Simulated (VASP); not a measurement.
# Cd (C2/c) in VASP: single point with PBEsol

Aim: the single point of Cd with PBEsol.

Program: VASP 6.6.1. These are calculated values, not measurements. Logs are shortened: lines on timing, memory, paths and dates and some standing lists are left out, and cuts for length are marked.

### 1 The cell of the first run

The typed cell holds 2 atoms: a = 3.158 Å, b = 3.158 Å, c = 6.231 Å, α = 103.16°, β = 103.16°, γ = 123.47°.

### 2 Single point, PBEsol (22.73 Å³/atom)

Input file INCAR:

```
SYSTEM = Cd
ALGO = Normal
EDIFF = 1E-6
ENCUT = 500
GGA = PS
GGA_COMPAT = .False.
ISIF = 2
ISMEAR = -1
LASPH = .True.
LCHARG = .False.
LREAL = .False.
LWAVE = .False.
NBANDS = 19
NELM = 120
PREC = Accurate
SIGMA = 0.1
```

Input file KPOINTS:

```
k-points
0
Gamma
  15 15 7
  0 0 0
```

Input file POSCAR:

```
Cd
1.0
   -2.1343969407      1.7988994389      1.4765323112
    1.7988994389     -2.1343969407      1.4765323112
    4.1507392665      4.1507392665     -2.0909966004
Cd
2
Direct
    0.9349658320      0.0650341680      0.0000000000
    0.8150341680      0.1849658320      0.5000000000
```

Potentials or basis: VASP PAW PBE potentials, release 64 (Cd).

Run with:

```sh
cat potpaw_PBE.64/Cd/POTCAR > POTCAR
mpirun -np 1 vasp_std > vasp.out
```

OUTCAR:

```text
SYSTEM = Cd
   EDIFF = 1E-6
   ENCUT = 500
   GGA = PS
   ISIF = 2
   ISMEAR = -1
   LASPH = .True.
   LREAL = .False.
   NELM = 120
   PREC = Accurate

 ion  position               nearest neighbor table
   1  0.935  0.065  0.000-   2 3.18   2 3.18   2 3.19   2 3.19   2 3.45   2 3.45
   2  0.815  0.185  0.500-   1 3.18   1 3.18   1 3.19   1 3.19   1 3.45   1 3.45

  Warning from LATTYP: Got some problem with cell dimensions!
  Tried to take original basis but could not verify dimensions!
  LATTYP: Found a base centered monoclinic cell.
 ALAT       =     2.9909376141
 B/A-ratio  =     1.8597917451
 C/A-ratio  =     1.8268520233
 COS(beta)  =    -0.0008729140

  Lattice vectors:

 A1 = (  -2.1343969407,   1.7988994389,   1.4765323112)
 A2 = (   1.7988994389,  -2.1343969407,   1.4765323112)
 A3 = (   3.8152417647,   3.8152417647,   0.8620680220)

Analysis of symmetry for initial positions (statically):
=====================================================================
 Subroutine PRICEL returns:
 Original cell was already a primitive cell.

 Routine SETGRP: Setting up the symmetry group for a
 base centered monoclinic supercell.

 Subroutine GETGRP returns: Found  4 space group operations
 (whereof  2 operations were pure point group operations)
 out of a pool of  4 trial point group operations.

The static configuration has the point symmetry C_2 .
 The point group associated with its full space group is C_2h.

Analysis of symmetry for dynamics (positions and initial velocities):
=====================================================================
 Subroutine PRICEL returns:
 Original cell was already a primitive cell.

 Routine SETGRP: Setting up the symmetry group for a
 base centered monoclinic supercell.

 Subroutine GETGRP returns: Found  4 space group operations
 (whereof  2 operations were pure point group operations)
 out of a pool of  4 trial point group operations.

The dynamic configuration has the point symmetry C_2 .
 The point group associated with its full space group is C_2h.

 Subroutine INISYM returns: Found  4 space group operations
 (whereof  2 operations are pure point group operations),
 and found     1 'primitive' translations

----------------------------------------------------------------------------------------

                                     Primitive cell
[... 80 lines left out ...]
   NGXF,Y,Z  is equivalent  to a cutoff of  25.27, 25.27, 25.61 a.u.
 SYSTEM =  Cd
   PREC   = accura    normal or accurate (medium, high low for compatibility)
   ISTART =      0    job   : 0-new  1-cont  2-samecut
   ICHARG =      2    charge: 1-file 2-atom 10-const
   ISPIN  =      1    spin polarized calculation?
   LNONCOLLINEAR =      F non collinear calculations
   LSORBIT =      F    spin-orbit coupling
   LASPH  =      T    aspherical Exc in radial PAW
   ENCUT  =  500.0 eV  36.75 Ry    6.06 a.u.   5.76  5.76 11.36*2*pi/ulx,y,z
   NELM   =    120;   NELMIN=  2; NELMDL= -5     # of ELM steps
   EDIFF  = 0.1E-05   stopping-criterion for ELM
   LREAL  =      F    real-space projection
   EDIFFG = 0.1E-04   stopping-criterion for IOM
   NSW    =      0    number of steps for IOM
   IBRION =     -1    ionic relax: 0-MD 1-quasi-New 2-CG
   NFREE  =      0    steps in history (QN), initial steepest desc. (CG)
   ISIF   =      2    stress and relaxation
   ISYM   =      2    0-nonsym 1-usesym 2-fastsym
   POTIM  = 0.5000    time-step for ionic-motion
   TEBEG  =    0.0;   TEEND  =   0.0 temperature during run
   PSTRESS=    0.0 pullay stress
   NELECT =      24.0000    total number of electrons
   NUPDOWN=      -1.0000    fix difference up-down
   EMIN   =  10.00;   EMAX   =-10.00  energy-range for DOS
   EFERMI =   0.00;   METHOD = LEGACY
   ISMEAR =    -1;   SIGMA  =   0.10  broadening in eV -4-tet -1-fermi 0-gaus
   EFERMI_NEDOS =   21; number of points for ismear=-14 and -15
   IALGO  =     38    algorithm
   IMIX   =      4    mixing-type and parameters
     AMIX     =   0.40;   BMIX     =  1.00
     AMIX_MAG =   1.60;   BMIX_MAG =  1.00
  volume/ion in A,a.u.               =      22.73       153.36
  Fermi-wavevector in a.u.,A,eV,Ry     =   1.323200  2.500485 23.821860  1.750857
  Thomas-Fermi vector in A             =   2.452825
   LORBIT       =      0    0 simple, 1 ext, 2 COOP (PROOUT), +10 PAW based schemes
   GGA     = PS    functional components
   LHFCALC =     F    Hartree Fock is set to
   AEXX    =    0.0000 exact exchange contribution
   IVDW    =     0    specifies the selected vdW correction
   LEPSILON=     F    determine dielectric tensor
   LRPA    =     F    only Hartree local field effects (RPA)
 non-spin polarized calculation
  energy-cutoff  :      500.00
  volume of cell :       45.45
 maximum number of plane-waves:      1169
   NGX = 11   NGY = 11   NGZ = 23

 number of electron      23.9999994 magnetization

 Free energy of the ion-electron system (eV)
  ---------------------------------------------------
  ext. energy  EPLUGINS =         0.00000000
  ---------------------------------------------------
  free energy    TOTEN  =        -2.36137782 eV

  energy without entropy =       -2.34196310  energy(sigma->0) =       -2.35167046

 E-fermi :   2.3694     XC(G=0): -10.9435

 val. band max:        2.3611565136   @ k =  -0.2000   0.0667   0.0000
 cond. band min:       2.3700133084   @ k =   0.4000   0.3333   0.0000
 fundamental gap:      0.0088567949
 Fermi energy:         2.3693875978

 k-point     1 :       0.0000    0.0000    0.0000
  band No.  band energies     occupation
      1      -7.1423      2.00000
      2      -6.8136      2.00000
      3      -6.7241      2.00000
      4      -6.6892      2.00000
      5      -6.4449      2.00000
      6      -6.3607      2.00000
[... 505 lines left out ...]
      6      -6.3716      2.00000
[... 11 lines left out ...]
     18      11.6461      0.00000
     19      16.7614      0.00000

 [... further k-points ...]
[... 5 lines left out ...]
  --------------------------------------------------------------------------------------
  -------------------------------------------------------------------------------------
  Total       -0.8950608     -0.8950608     -1.1616773      0.1201752      0.0068762      0.0068761
  in kB      -31.5503029    -31.5503029    -40.9483588      4.2360952      0.2423798      0.2423791
  external PRESSURE =     -34.6829882 kB  Pullay stress =       0.0000000 kB

 VOLUME and BASIS-vectors are now :
 -----------------------------------------------------------------------------
  energy-cutoff  :      500.00
  volume of cell :       45.45
      direct lattice vectors                 reciprocal lattice vectors
    -2.134396941  1.798899439  1.476532311    -0.036646542  0.217593135  0.359188594
     1.798899439 -2.134396941  1.476532311     0.217593135 -0.036646542  0.359188594
     4.150739266  4.150739266 -2.090996600     0.127773279  0.127773279  0.029032630

 POSITION                                       TOTAL-FORCE (eV/Angst)
 -----------------------------------------------------------------------------------
     -1.87860      1.54310      1.47653         0.014906     -0.014906      0.000000
      0.66850      3.14674      0.43103        -0.014906      0.014906     -0.000000
 -----------------------------------------------------------------------------------
    total drift:                               -0.000000      0.000000     -0.000000

  FREE ENERGIE OF THE ION-ELECTRON SYSTEM (eV)
  ---------------------------------------------------
  free  energy   TOTEN  =        -2.3613778185 eV

  energy  without entropy=       -2.3419631018  energy(sigma->0) =       -2.35167046
```

OSZICAR:

```text
N       E                     dE             d eps       ncg     rms          rms(c)
DAV:   1     0.164252307950E+03    0.16425E+03   -0.12224E+04 16112   0.121E+03
DAV:   2     0.128189782992E+01   -0.16297E+03   -0.15736E+03 16838   0.321E+02
DAV:   3    -0.250817229099E+01   -0.37901E+01   -0.37832E+01 18172   0.556E+01
DAV:   4    -0.251453594442E+01   -0.63637E-02   -0.63632E-02 17369   0.215E+00
DAV:   5    -0.251455636670E+01   -0.20422E-04   -0.20422E-04 17720   0.120E-01    0.376E+00
DAV:   6    -0.237185471569E+01    0.14270E+00   -0.34845E-01 17681   0.697E+00    0.315E+00
DAV:   7    -0.236277928799E+01    0.90754E-02   -0.24948E-02 17631   0.138E+00    0.181E+00
DAV:   8    -0.236133772418E+01    0.14416E-02   -0.28392E-03 16920   0.647E-01    0.783E-02
DAV:   9    -0.236135775236E+01   -0.20028E-04   -0.26323E-05 18087   0.506E-02    0.362E-02
DAV:  10    -0.236137791556E+01   -0.20163E-04   -0.16151E-05 17214   0.431E-02    0.277E-03
DAV:  11    -0.236137781853E+01    0.97030E-07   -0.10892E-07  9381   0.331E-03
   1 F= -.23613778E+01 E0= -.23516705E+01  d E =-.194147E-01
```

stdout:

```text
POSCAR found type information on POSCAR Cd
 POSCAR found :  1 types and       2 ions
 scaLAPACK will be used
 -----------------------------------------------------------------------------
|                                                                             |
|                                                                             |
|     You enforced a specific xc type in the INCAR file but a different       |
|     I HOPE YOU KNOW WHAT YOU ARE DOING!                                     |
|                                                                             |
 -----------------------------------------------------------------------------

 LDA part: xc-table for (Slater+PW92), standard interpolation
 POSCAR, INCAR and KPOINTS ok, starting setup
 FFT: planning ... GRIDC
 FFT: planning ... GRID_SOFT
 FFT: planning ... GRID
 WAVECAR not read
 entering main loop
```

Wall time 4.7 min (1 thread of Intel Xeon 8481C, shared host); peak memory 0.39 GiB.

Results:

| Quantity | Value |
| --- | --- |
| Free energy | -2.3614 eV |
| Pressure | -3.5 GPa |
| Largest force | 0.021 eV/Å |
| Band gap on the k mesh | zero (bands 12 and 13 overlap by 3.39 eV) |

Forces in eV/Å, atoms in the order of the input:
```
Cd   0.015 -0.015  0.000
Cd  -0.015  0.015  0.000
```

Caveat: the cell stands under tension; the PAW data sets were made with another functional, which shifts forces and pressure a little.
